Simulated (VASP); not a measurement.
# LiBPt (P-6m2) in VASP: single point with PBE

Aim: the single point of LiBPt with PBE.

Program: VASP 6.6.1. These are calculated values, not measurements. Logs are shortened: lines on timing, memory, paths and dates and some standing lists are left out, and cuts for length are marked.

## Step 1: The cell of the first run

Symmetry: P-6m2, No. 187, hexagonal system. The conventional cell has a = 3.513 Å, b = 3.513 Å, c = 3.927 Å, α = 90.00°, β = 90.00°, γ = 120.00°. Li (site symmetry -6m2) has 6 B at 2.82 Å and 6 Pt at 2.82 Å and 6 Li at 3.51 Å within 3.7 Å. B (site symmetry -6m2) has 3 Pt at 2.03 Å within 2.7 Å. Pt (site symmetry -6m2) has 3 B at 2.03 Å within 2.7 Å.

The cell was generated, and may not be a known phase.

## Step 2: Single point, PBE

The input, INCAR:

```
SYSTEM = LiBPt
PREC = Accurate
ENCUT = 880
EDIFF = 1E-6
ISMEAR = 0
SIGMA = 0.1
LREAL = .False.
LASPH = .True.
NELM = 120
ALGO = Normal
ISIF = 2
LWAVE = .False.
LCHARG = .False.
GGA = PE
NBANDS = 19
GGA_COMPAT = .False.
```

The input, KPOINTS:

```
Automatic mesh
0
Gamma
  18 18 12
  0 0 0
```

The input, POSCAR:

```
LiBPt
1.0
    3.5125278742      0.0000000000      0.0000000000
   -1.7562639371      3.0419383705      0.0000000000
    0.0000000000      0.0000000000      3.9269717443
Li B Pt
1 1 1
Direct
    0.0000000000      0.0000000000      0.0000000000
    0.3333333333      0.6666666667      0.5000000000
    0.6666666667      0.3333333333      0.5000000000
```

Potentials or basis: VASP PAW PBE potentials, release 64 (Li_sv, B, Pt_sv_GW).

On the command line:

```
> cat potpaw_PBE.64/Li_sv/POTCAR potpaw_PBE.64/B/POTCAR potpaw_PBE.64/Pt_sv_GW/POTCAR > POTCAR
> mpirun -np 1 vasp_std > vasp.out
```

OUTCAR:

```text
SYSTEM = LiBPt
   PREC = Accurate
   ENCUT = 880
   EDIFF = 1E-6
   ISMEAR = 0
   LREAL = .False.
   LASPH = .True.
   NELM = 120
   ISIF = 2
   GGA = PE

 ion  position               nearest neighbor table
   1  0.000  0.000  0.000-   3 2.82   3 2.82   3 2.82   3 2.82   3 2.82   3 2.82
   2  0.333  0.667  0.500-   3 2.03   3 2.03   3 2.03
   3  0.667  0.333  0.500-   2 2.03   2 2.03   2 2.03   1 2.82   1 2.82   1 2.82   1 2.82   1 2.82
                             1 2.82

  LATTYP: Found a hexagonal cell.
 ALAT       =     3.5125278742
 C/A-ratio  =     1.1179902011

  Lattice vectors:

 A1 = (   3.5125278742,   0.0000000000,   0.0000000000)
 A2 = (  -1.7562639371,   3.0419383705,   0.0000000000)
 A3 = (   0.0000000000,   0.0000000000,   3.9269717443)

Analysis of symmetry for initial positions (statically):
=====================================================================
 Subroutine PRICEL returns:
 Original cell was already a primitive cell.

 Routine SETGRP: Setting up the symmetry group for a
 hexagonal supercell.

 Subroutine GETGRP returns: Found 12 space group operations
 (whereof 12 operations were pure point group operations)
 out of a pool of 24 trial point group operations.

The static configuration has the point symmetry D_3h.

Analysis of symmetry for dynamics (positions and initial velocities):
=====================================================================
 Subroutine PRICEL returns:
 Original cell was already a primitive cell.

 Routine SETGRP: Setting up the symmetry group for a
 hexagonal supercell.

 Subroutine GETGRP returns: Found 12 space group operations
 (whereof 12 operations were pure point group operations)
 out of a pool of 24 trial point group operations.

The dynamic configuration has the point symmetry D_3h.

 Subroutine INISYM returns: Found 12 space group operations
 (whereof 12 operations are pure point group operations),
 and found     1 'primitive' translations

----------------------------------------------------------------------------------------

                                     Primitive cell

  volume of cell :      41.9593

  direct lattice vectors                    reciprocal lattice vectors
     3.512527874  0.000000000  0.000000000     0.284695250  0.164368879  0.000000000
    -1.756263937  3.041938371  0.000000000     0.000000000  0.328737758  0.000000000
     0.000000000  0.000000000  3.926971744     0.000000000  0.000000000  0.254649146

  length of vectors
     3.512527874  3.512527874  3.926971744     0.328737758  0.328737758  0.254649146

  position of ions in fractional coordinates (direct lattice)
     0.000000000  0.000000000  0.000000000
     0.333333333  0.666666667  0.500000000
     0.666666667  0.333333333  0.500000000

  ion indices of the primitive-cell ions
   primitive index   ion index
                 1           1
                 2           2
                 3           3

----------------------------------------------------------------------------------------

 KPOINTS: Automatic mesh

Automatic generation of k-mesh.
 Grid dimensions read from file:
 generate k-points for:   18   18   12

 Generating k-lattice:

  Cartesian coordinates                     Fractional coordinates (reciprocal lattice)
     0.015816403  0.009131604  0.000000000     0.055555556  0.000000000  0.000000000
     0.000000000  0.018263209  0.000000000     0.000000000  0.055555556  0.000000000
     0.000000000  0.000000000  0.021220762     0.000000000  0.000000000  0.083333333

  Length of vectors
     0.018263209  0.018263209  0.021220762

  Shift w.r.t. Gamma in fractional coordinates (k-lattice)
     0.000000000  0.000000000  0.000000000

 Subroutine IBZKPT returns following result:
 ===========================================

 Found    259 irreducible k-points:

 Following reciprocal coordinates:
            Coordinates               Weight
  0.000000  0.000000  0.000000      1.000000
  0.055556  0.000000  0.000000      6.000000
  0.111111  0.000000  0.000000      6.000000
  0.166667  0.000000  0.000000      6.000000
  0.222222 -0.000000  0.000000      6.000000
  0.277778  0.000000  0.000000      6.000000
[... 16 lines left out ...]
  0.333333  0.111111  0.000000     12.000000
  0.388889  0.111111  0.000000     12.000000
 [... further k-points ...]
   k-points           NKPTS =    259   k-points in BZ     NKDIM =    259   number of bands    NBANDS=     19
   number of dos      NEDOS =    301   number of ions     NIONS =      3
   total plane-waves  NPLWV =  51840
   dimension x,y,z NGX =    36 NGY =   36 NGZ =   40
   dimension x,y,z NGXF=    72 NGYF=   72 NGZF=   80
   ions per type =               1   1   1
   NGX,Y,Z   is equivalent  to a cutoff of  17.04, 17.04, 16.93 a.u.
   NGXF,Y,Z  is equivalent  to a cutoff of  34.08, 34.08, 33.87 a.u.
 SYSTEM =  LiBPt
   PREC   = accura    normal or accurate (medium, high low for compatibility)
   ISTART =      0    job   : 0-new  1-cont  2-samecut
   ICHARG =      2    charge: 1-file 2-atom 10-const
   ISPIN  =      1    spin polarized calculation?
   LNONCOLLINEAR =      F non collinear calculations
   LSORBIT =      F    spin-orbit coupling
   LASPH  =      T    aspherical Exc in radial PAW
   ENCUT  =  880.0 eV  64.68 Ry    8.04 a.u.   8.50  8.50  9.50*2*pi/ulx,y,z
   NELM   =    120;   NELMIN=  2; NELMDL= -5     # of ELM steps
   EDIFF  = 0.1E-05   stopping-criterion for ELM
   LREAL  =      F    real-space projection
   EDIFFG = 0.1E-04   stopping-criterion for IOM
   NSW    =      0    number of steps for IOM
   IBRION =     -1    ionic relax: 0-MD 1-quasi-New 2-CG
   NFREE  =      0    steps in history (QN), initial steepest desc. (CG)
   ISIF   =      2    stress and relaxation
   ISYM   =      2    0-nonsym 1-usesym 2-fastsym
   POTIM  = 0.5000    time-step for ionic-motion
   TEBEG  =    0.0;   TEEND  =   0.0 temperature during run
   PSTRESS=    0.0 pullay stress
   NELECT =      24.0000    total number of electrons
   NUPDOWN=      -1.0000    fix difference up-down
   EMIN   =  10.00;   EMAX   =-10.00  energy-range for DOS
   EFERMI =   0.00;   METHOD = LEGACY
   ISMEAR =     0;   SIGMA  =   0.10  broadening in eV -4-tet -1-fermi 0-gaus
   EFERMI_NEDOS =   21; number of points for ismear=-14 and -15
   IALGO  =     38    algorithm
   IMIX   =      4    mixing-type and parameters
     AMIX     =   0.40;   BMIX     =  1.00
     AMIX_MAG =   1.60;   BMIX_MAG =  1.00
  volume/ion in A,a.u.               =      13.99        94.39
  Fermi-wavevector in a.u.,A,eV,Ry     =   1.358947  2.568038 25.126390  1.846738
  Thomas-Fermi vector in A             =   2.485737
   LORBIT       =      0    0 simple, 1 ext, 2 COOP (PROOUT), +10 PAW based schemes
   GGA     = PE    functional components
   LHFCALC =     F    Hartree Fock is set to
   AEXX    =    0.0000 exact exchange contribution
   IVDW    =     0    specifies the selected vdW correction
   LEPSILON=     F    determine dielectric tensor
   LRPA    =     F    only Hartree local field effects (RPA)
 non-spin polarized calculation
 Gauss-broadening in eV      SIGMA  =   0.10
  energy-cutoff  :      880.00
  volume of cell :       41.96
 maximum number of plane-waves:      2533
 NGX is ok and might be reduce to    36

 number of electron      24.0000000 magnetization

 Free energy of the ion-electron system (eV)
  ---------------------------------------------------
  ext. energy  EPLUGINS =         0.00000000
  ---------------------------------------------------
  free energy    TOTEN  =       -15.61065397 eV

  energy without entropy =      -15.60623898  energy(sigma->0) =      -15.60844648

 E-fermi :   5.2017     XC(G=0): -10.5248

 val. band max:        5.2008030042   @ k =   0.1667   0.0000   0.0833
 cond. band min:       5.2213480549   @ k =   0.2778   0.0556   0.2500
 fundamental gap:      0.0205450508
 Fermi energy:         5.2016741940

 k-point     1 :       0.0000    0.0000    0.0000
  band No.  band energies     occupation
      1     -94.2356      2.00000
      2     -48.5371      2.00000
      3     -48.5371      2.00000
      4     -47.9934      2.00000
      5     -40.6859      2.00000
      6      -5.1777      2.00000
[... 11 lines left out ...]
     18      14.4606      0.00000
     19      15.0282      0.00000

 k-point     2 :       0.0556    0.0000    0.0000
  band No.  band energies     occupation
      1     -94.2356      2.00000
      2     -48.5378      2.00000
      3     -48.5373      2.00000
      4     -47.9933      2.00000
      5     -40.6858      2.00000
      6      -5.1271      2.00000
[... 11 lines left out ...]
     18      14.6508      0.00000
     19      14.8749      0.00000

 k-point     3 :       0.1111    0.0000    0.0000
  band No.  band energies     occupation
      1     -94.2355      2.00000
      2     -48.5399      2.00000
      3     -48.5380      2.00000
      4     -47.9931      2.00000
      5     -40.6855      2.00000
      6      -4.9781      2.00000
[... 11 lines left out ...]
     18      14.8895      0.00000
     19      15.0274      0.00000

 k-point     4 :       0.1667    0.0000    0.0000
  band No.  band energies     occupation
      1     -94.2355      2.00000
      2     -48.5430      2.00000
      3     -48.5390      2.00000
      4     -47.9928      2.00000
      5     -40.6852      2.00000
      6      -4.7404      2.00000
[... 407 lines left out ...]
     18      14.4737      0.00000
     19      15.2690      0.00000

 k-point    23 :       0.3333    0.1111    0.0000
  band No.  band energies     occupation
      1     -94.2352      2.00000
      2     -48.5577      2.00000
      3     -48.5451      2.00000
      4     -47.9911      2.00000
      5     -40.6833      2.00000
      6      -3.3808      2.00000
[... 11 lines left out ...]
     18      14.3516      0.00000
     19      15.2572      0.00000

 k-point    24 :       0.3889    0.1111    0.0000
  band No.  band energies     occupation
      1     -94.2351      2.00000
      2     -48.5595      2.00000
      3     -48.5459      2.00000
      4     -47.9909      2.00000
      5     -40.6831      2.00000
      6      -3.2263      2.00000
[... 11 lines left out ...]
     18      14.2977      0.00000
     19      15.2548      0.00000

 [... further k-points ...]

------------------------ aborting loop because EDIFF is reached ----------------------------------------

  FORCE on cell =-STRESS in cart. coord.  units (eV):
  Direction    XX          YY          ZZ          XY          YZ          ZX
  --------------------------------------------------------------------------------------
  -------------------------------------------------------------------------------------
  Total        0.0057689      0.0057689     -0.0221082      0.0000000     -0.0000000      0.0000000
  in kB        0.2202795      0.2202795     -0.8441826      0.0000000     -0.0000000      0.0000000
  external PRESSURE =      -0.1345412 kB  Pullay stress =       0.0000000 kB

 VOLUME and BASIS-vectors are now :
 -----------------------------------------------------------------------------
  energy-cutoff  :      880.00
  volume of cell :       41.96
      direct lattice vectors                 reciprocal lattice vectors
     3.512527874  0.000000000  0.000000000     0.284695250  0.164368879  0.000000000
    -1.756263937  3.041938371  0.000000000     0.000000000  0.328737758  0.000000000
     0.000000000  0.000000000  3.926971744     0.000000000  0.000000000  0.254649146

 POSITION                                       TOTAL-FORCE (eV/Angst)
 -----------------------------------------------------------------------------------
      0.00000      0.00000      0.00000         0.000000     -0.000000      0.000000
     -0.00000      2.02796      1.96349         0.000000     -0.000000      0.000000
      1.75626      1.01398      1.96349        -0.000000      0.000000      0.000000
 -----------------------------------------------------------------------------------
    total drift:                               -0.000001      0.000001      0.000000

  FREE ENERGIE OF THE ION-ELECTRON SYSTEM (eV)
  ---------------------------------------------------
  free  energy   TOTEN  =       -15.6106539721 eV

  energy  without entropy=      -15.6062389841  energy(sigma->0) =      -15.60844648
```

Wall time 4.1 min (1 thread of Intel Xeon Platinum 8375C at 2.90GHz (Ice Lake), shared host); peak memory 0.62 GiB.

Results:

```yaml
Free_energy: -15.6107 eV
Pressure: 0.0 GPa
Band_gap_on_the_k_mesh: zero (bands 12 and 13 overlap by 2.19 eV)
```

Caveat: spin-orbit coupling is left out, which moves the levels of the heavy elements.

The gap in the log of VASP goes by the Fermi energy; the results here count the filled bands.